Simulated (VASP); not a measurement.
# AcSiPd (P-6m2) in VASP: further runs

AcSiPd is run at these levels: PBEsol; tasks: single point, relaxation of shape and atoms at fixed volume.

All numbers are computed with VASP 6.6.1; they aren't measurements. Logs are shortened: lines on timing, memory, paths and dates and some standing lists are left out, and cuts for length are marked.

## (1) The cell of the first run

It takes space group P-6m2 (No. 187, hexagonal). Conventional cell: a = 4.543 Å, b = 4.543 Å, c = 4.892 Å, α = 90.00°, β = 90.00°, γ = 120.00°. Ac (site symmetry -6m2) has 6 Pd at 3.59 Å and 6 Si at 3.59 Å and 6 Ac at 4.54 Å within 4.7 Å. Within 3.6 Å of Pd (site symmetry -6m2) lie 3 Si at 2.62 Å and 6 Ac at 3.59 Å. Si (site symmetry -6m2) has 3 Pd at 2.62 Å and 6 Ac at 3.59 Å within 3.6 Å.

## (2) Single point, PBEsol

Contents of INCAR:

```
SYSTEM = AcSiPd
ALGO = Normal
EDIFF = 1E-7
ENCUT = 520
GGA = PS
ISIF = 2
ISMEAR = 0
LASPH = .True.
LCHARG = .False.
LREAL = .False.
LWAVE = .False.
NBANDS = 20
NELM = 100
PREC = Accurate
SIGMA = 0.05
```

Contents of KPOINTS:

```
k-points
0
Gamma
  6 6 4
  0 0 0
```

Contents of POSCAR:

```
AcSiPd
1.0
    4.5426918309      0.0000000000      0.0000000000
   -2.2713459154      3.9340865271      0.0000000000
    0.0000000000      0.0000000000      4.8922837711
Ac Pd Si
1 1 1
Direct
    0.0000000000      0.0000000000      0.0000000000
    0.6666666667      0.3333333333      0.5000000000
    0.3333333333      0.6666666667      0.5000000000
```

Potentials or basis: VASP PAW PBE potentials, release 64 (Ac, Pd, Si).

The run is started by

```
$ cat potpaw_PBE.64/Ac/POTCAR potpaw_PBE.64/Pd/POTCAR potpaw_PBE.64/Si/POTCAR > POTCAR
$ mpirun -np 1 vasp_std > vasp.out
```

OUTCAR:

```text
SYSTEM = AcSiPd
   EDIFF = 1E-7
   ENCUT = 520
   GGA = PS
   ISIF = 2
   ISMEAR = 0
   LASPH = .True.
   LREAL = .False.
   NELM = 100
   PREC = Accurate

 ion  position               nearest neighbor table
   1  0.000  0.000  0.000-
   2  0.667  0.333  0.500-   3 2.62   3 2.62   3 2.62
   3  0.333  0.667  0.500-   2 2.62   2 2.62   2 2.62

  LATTYP: Found a hexagonal cell.
 ALAT       =     4.5426918309
 C/A-ratio  =     1.0769570011

  Lattice vectors:

 A1 = (   4.5426918309,   0.0000000000,   0.0000000000)
 A2 = (  -2.2713459154,   3.9340865271,   0.0000000000)
 A3 = (   0.0000000000,   0.0000000000,   4.8922837711)

Analysis of symmetry for initial positions (statically):
=====================================================================
 Subroutine PRICEL returns:
 Original cell was already a primitive cell.

 Routine SETGRP: Setting up the symmetry group for a
 hexagonal supercell.

 Subroutine GETGRP returns: Found 12 space group operations
 (whereof 12 operations were pure point group operations)
 out of a pool of 24 trial point group operations.

The static configuration has the point symmetry D_3h.

Analysis of symmetry for dynamics (positions and initial velocities):
=====================================================================
 Subroutine PRICEL returns:
 Original cell was already a primitive cell.

 Routine SETGRP: Setting up the symmetry group for a
 hexagonal supercell.

 Subroutine GETGRP returns: Found 12 space group operations
 (whereof 12 operations were pure point group operations)
 out of a pool of 24 trial point group operations.

The dynamic configuration has the point symmetry D_3h.

 Subroutine INISYM returns: Found 12 space group operations
 (whereof 12 operations are pure point group operations),
 and found     1 'primitive' translations

----------------------------------------------------------------------------------------

                                     Primitive cell

  volume of cell :      87.4317

  direct lattice vectors                    reciprocal lattice vectors
     4.542691831  0.000000000  0.000000000     0.220133797  0.127094307  0.000000000
    -2.271345915  3.934086527  0.000000000     0.000000000  0.254188614  0.000000000
     0.000000000  0.000000000  4.892283771     0.000000000  0.000000000  0.204403515

  length of vectors
     4.542691831  4.542691831  4.892283771     0.254188614  0.254188614  0.204403515

  position of ions in fractional coordinates (direct lattice)
     0.000000000  0.000000000  0.000000000
     0.666666667  0.333333333  0.500000000
     0.333333333  0.666666667  0.500000000

  ion indices of the primitive-cell ions
   primitive index   ion index
                 1           1
                 2           2
                 3           3

----------------------------------------------------------------------------------------

 KPOINTS: k-points

Automatic generation of k-mesh.
 Grid dimensions read from file:
 generate k-points for:    6    6    4

 Generating k-lattice:

  Cartesian coordinates                     Fractional coordinates (reciprocal lattice)
     0.036688966  0.021182384  0.000000000     0.166666667  0.000000000  0.000000000
     0.000000000  0.042364769  0.000000000     0.000000000  0.166666667  0.000000000
     0.000000000  0.000000000  0.051100879     0.000000000  0.000000000  0.250000000

  Length of vectors
     0.042364769  0.042364769  0.051100879

  Shift w.r.t. Gamma in fractional coordinates (k-lattice)
     0.000000000  0.000000000  0.000000000

 Subroutine IBZKPT returns following result:
 ===========================================

 Found     21 irreducible k-points:

 Following reciprocal coordinates:
            Coordinates               Weight
  0.000000  0.000000  0.000000      1.000000
  0.166667  0.000000  0.000000      6.000000
  0.333333 -0.000000  0.000000      6.000000
  0.500000 -0.000000  0.000000      3.000000
  0.166667  0.166667  0.000000      6.000000
  0.333333  0.166667  0.000000     12.000000
[... 13 lines left out ...]
  0.333333  0.166667  0.500000     12.000000
  0.333333  0.333333  0.500000      2.000000
   k-points           NKPTS =     21   k-points in BZ     NKDIM =     21   number of bands    NBANDS=     20
   number of dos      NEDOS =    301   number of ions     NIONS =      3
   total plane-waves  NPLWV =  46656
   dimension x,y,z NGX =    36 NGY =   36 NGZ =   36
   dimension x,y,z NGXF=    72 NGYF=   72 NGZF=   72
   ions per type =               1   1   1
   NGX,Y,Z   is equivalent  to a cutoff of  13.17, 13.17, 12.23 a.u.
   NGXF,Y,Z  is equivalent  to a cutoff of  26.35, 26.35, 24.47 a.u.
 SYSTEM =  AcSiPd
   PREC   = accura    normal or accurate (medium, high low for compatibility)
   ISTART =      0    job   : 0-new  1-cont  2-samecut
   ICHARG =      2    charge: 1-file 2-atom 10-const
   ISPIN  =      1    spin polarized calculation?
   LNONCOLLINEAR =      F non collinear calculations
   LSORBIT =      F    spin-orbit coupling
   LASPH  =      T    aspherical Exc in radial PAW
   ENCUT  =  520.0 eV  38.22 Ry    6.18 a.u.   8.45  8.45  9.10*2*pi/ulx,y,z
   NELM   =    100;   NELMIN=  2; NELMDL= -5     # of ELM steps
   EDIFF  = 0.1E-06   stopping-criterion for ELM
   LREAL  =      F    real-space projection
   EDIFFG = 0.1E-05   stopping-criterion for IOM
   NSW    =      0    number of steps for IOM
   IBRION =     -1    ionic relax: 0-MD 1-quasi-New 2-CG
   NFREE  =      0    steps in history (QN), initial steepest desc. (CG)
   ISIF   =      2    stress and relaxation
   ISYM   =      2    0-nonsym 1-usesym 2-fastsym
   POTIM  = 0.5000    time-step for ionic-motion
   TEBEG  =    0.0;   TEEND  =   0.0 temperature during run
   PSTRESS=    0.0 pullay stress
   NELECT =      25.0000    total number of electrons
   NUPDOWN=      -1.0000    fix difference up-down
   EMIN   =  10.00;   EMAX   =-10.00  energy-range for DOS
   EFERMI =   0.00;   METHOD = LEGACY
   ISMEAR =     0;   SIGMA  =   0.05  broadening in eV -4-tet -1-fermi 0-gaus
   EFERMI_NEDOS =   21; number of points for ismear=-14 and -15
   IALGO  =     38    algorithm
   IMIX   =      4    mixing-type and parameters
     AMIX     =   0.40;   BMIX     =  1.00
     AMIX_MAG =   1.60;   BMIX_MAG =  1.00
  volume/ion in A,a.u.               =      29.14       196.67
  Fermi-wavevector in a.u.,A,eV,Ry     =   1.078529  2.038125 15.826639  1.163225
  Thomas-Fermi vector in A             =   2.214470
   LORBIT       =      0    0 simple, 1 ext, 2 COOP (PROOUT), +10 PAW based schemes
   GGA     = PS    functional components
   LHFCALC =     F    Hartree Fock is set to
   AEXX    =    0.0000 exact exchange contribution
   IVDW    =     0    specifies the selected vdW correction
   LEPSILON=     F    determine dielectric tensor
   LRPA    =     F    only Hartree local field effects (RPA)
 non-spin polarized calculation
 Gauss-broadening in eV      SIGMA  =   0.05
  energy-cutoff  :      520.00
  volume of cell :       87.43
 maximum number of plane-waves:      2389
 NGX is ok and might be reduce to    36
   NGX = 17   NGY = 17   NGZ = 19

 number of electron      25.0000003 magnetization

 Free energy of the ion-electron system (eV)
  ---------------------------------------------------
  ext. energy  EPLUGINS =         0.00000000
  ---------------------------------------------------
  free energy    TOTEN  =       -17.98103143 eV

  energy without entropy =      -17.97695688  energy(sigma->0) =      -17.97899415

 E-fermi :   5.5885     XC(G=0):  -9.8748

 val. band max:        5.5849307037   @ k =   0.3333  -0.0000   0.2500
 cond. band min:       5.6180331374   @ k =   0.1667   0.1667   0.5000
 fundamental gap:      0.0331024337
 Fermi energy:         5.5884712792

 k-point     1 :       0.0000    0.0000    0.0000
  band No.  band energies     occupation
      1     -29.9181      2.00000
      2      -9.4931      2.00000
      3      -9.4461      2.00000
      4      -9.4461      2.00000
      5      -2.3759      2.00000
      6       2.1852      2.00000
[... 12 lines left out ...]
     19       9.6575      0.00000
     20       9.7123      0.00000

 k-point     2 :       0.1667    0.0000    0.0000
  band No.  band energies     occupation
      1     -29.9154      2.00000
      2      -9.5358      2.00000
      3      -9.4816      2.00000
      4      -9.4651      2.00000
      5      -2.1190      2.00000
      6       2.0189      2.00000
[... 12 lines left out ...]
     19       9.4561      0.00000
     20      10.1290      0.00000

 k-point     3 :       0.3333   -0.0000    0.0000
  band No.  band energies     occupation
      1     -29.9102      2.00000
      2      -9.7055      2.00000
      3      -9.5027      2.00000
      4      -9.4582      2.00000
      5      -1.5422      2.00000
      6       1.7943      2.00000
[... 12 lines left out ...]
     19       9.4595      0.00000
     20      10.6227      0.00000

 k-point     4 :       0.5000   -0.0000    0.0000
  band No.  band energies     occupation
      1     -29.9075      2.00000
      2      -9.7859      2.00000
      3      -9.5213      2.00000
      4      -9.4464      2.00000
      5      -1.2051      2.00000
      6       1.7928      2.00000
[... 12 lines left out ...]
     19       9.9427      0.00000
     20      10.2704      0.00000

 k-point     5 :       0.1667    0.1667    0.0000
  band No.  band energies     occupation
      1     -29.9115      2.00000
      2      -9.6478      2.00000
      3      -9.5107      2.00000
      4      -9.4641      2.00000
      5      -1.7000      2.00000
      6       1.8648      2.00000
[... 12 lines left out ...]
     19      10.0906      0.00000
     20      10.2973      0.00000

 k-point     6 :       0.3333    0.1667    0.0000
  band No.  band energies     occupation
      1     -29.9075      2.00000
      2      -9.7430      2.00000
      3      -9.5677      2.00000
      4      -9.4464      2.00000
      5      -1.2296      2.00000
      6       1.9430      2.00000
[... 12 lines left out ...]
     19      10.2243      0.00000
     20      10.5088      0.00000

 k-point     7 :       0.3333    0.3333    0.0000
  band No.  band energies     occupation
      1     -29.9062      2.00000
      2      -9.6869      2.00000
      3      -9.6765      2.00000
      4      -9.4405      2.00000
      5      -1.0851      2.00000
      6       2.4885      2.00000
[... 12 lines left out ...]
     19      10.7323      0.00000
     20      10.9269      0.00000
[... 208 lines left out ...]
 k-point    17 :       0.3333   -0.0000    0.5000
  band No.  band energies     occupation
      1     -29.9084      2.00000
      2      -9.6749      2.00000
      3      -9.5885      2.00000
      4      -9.4940      2.00000
      5      -1.4133      2.00000
      6       2.3437      2.00000
[... 12 lines left out ...]
     19      10.3294      0.00000
     20      10.3799      0.00000

 k-point    18 :       0.5000   -0.0000    0.5000
  band No.  band energies     occupation
      1     -29.9058      2.00000
      2      -9.7503      2.00000
      3      -9.5634      2.00000
      4      -9.5130      2.00000
      5      -1.3476      2.00000
      6       2.4293      2.00000
[... 12 lines left out ...]
     19      10.3312      0.00000
     20      10.3740      0.00000

 k-point    19 :       0.1667    0.1667    0.5000
  band No.  band energies     occupation
      1     -29.9097      2.00000
      2      -9.6216      2.00000
      3      -9.6011      2.00000
      4      -9.5000      2.00000
      5      -1.4360      2.00000
      6       2.2116      2.00000
[... 12 lines left out ...]
     19      10.4505      0.00000
     20      10.5059      0.00000

 k-point    20 :       0.3333    0.1667    0.5000
  band No.  band energies     occupation
      1     -29.9058      2.00000
      2      -9.7117      2.00000
      3      -9.5637      2.00000
      4      -9.5546      2.00000
      5      -1.3198      2.00000
      6       2.2961      2.00000
[... 12 lines left out ...]
     19      10.2630      0.00000
     20      10.4995      0.00000

 k-point    21 :       0.3333    0.3333    0.5000
  band No.  band energies     occupation
      1     -29.9045      2.00000
      2      -9.6656      2.00000
      3      -9.6507      2.00000
      4      -9.5516      2.00000
      5      -1.2424      2.00000
      6       2.1397      2.00000
[... 12 lines left out ...]
     19      10.3579      0.00000
     20      10.4017      0.00000

------------------------ aborting loop because EDIFF is reached ----------------------------------------

  FORCE on cell =-STRESS in cart. coord.  units (eV):
  Direction    XX          YY          ZZ          XY          YZ          ZX
  --------------------------------------------------------------------------------------
  -------------------------------------------------------------------------------------
  Total       -7.0601139     -7.0601139     -6.6566155     -0.0000000      0.0000000      0.0000000
  in kB     -129.3759252   -129.3759252   -121.9818544     -0.0000000      0.0000000      0.0000000
  external PRESSURE =    -126.9112349 kB  Pullay stress =       0.0000000 kB

 VOLUME and BASIS-vectors are now :
 -----------------------------------------------------------------------------
  energy-cutoff  :      520.00
  volume of cell :       87.43
      direct lattice vectors                 reciprocal lattice vectors
     4.542691831  0.000000000  0.000000000     0.220133797  0.127094307  0.000000000
    -2.271345915  3.934086527  0.000000000     0.000000000  0.254188614  0.000000000
     0.000000000  0.000000000  4.892283771     0.000000000  0.000000000  0.204403515

 POSITION                                       TOTAL-FORCE (eV/Angst)
 -----------------------------------------------------------------------------------
      0.00000      0.00000      0.00000        -0.000000      0.000000      0.000000
      2.27135      1.31136      2.44614         0.000000     -0.000000      0.000000
     -0.00000      2.62272      2.44614         0.000000      0.000000      0.000000
 -----------------------------------------------------------------------------------
    total drift:                               -0.000000      0.000000      0.000000

  FREE ENERGIE OF THE ION-ELECTRON SYSTEM (eV)
  ---------------------------------------------------
  free  energy   TOTEN  =       -17.9810314272 eV

  energy  without entropy=      -17.9769568784  energy(sigma->0) =      -17.97899415
```

Run time: 17 s. Hardware: 1 thread of Intel Xeon 6975P-C (Granite Rapids), shared host; peak memory 0.24 GiB.

Results:

```yaml
Free_energy: -17.9810 eV
Pressure: -12.7 GPa
Band_gap_on_the_k_mesh: zero (an odd number of electrons rules out a gap without spin polarisation)
```

Caveat: the cell stands under tension; the PAW data sets were made with another functional, which shifts forces and pressure a little; spin-orbit coupling is left out, which moves the levels of the heavy elements.

(Continued in part 2 of 2.)

The gap in the log of VASP goes by the Fermi energy; the results here count the filled bands.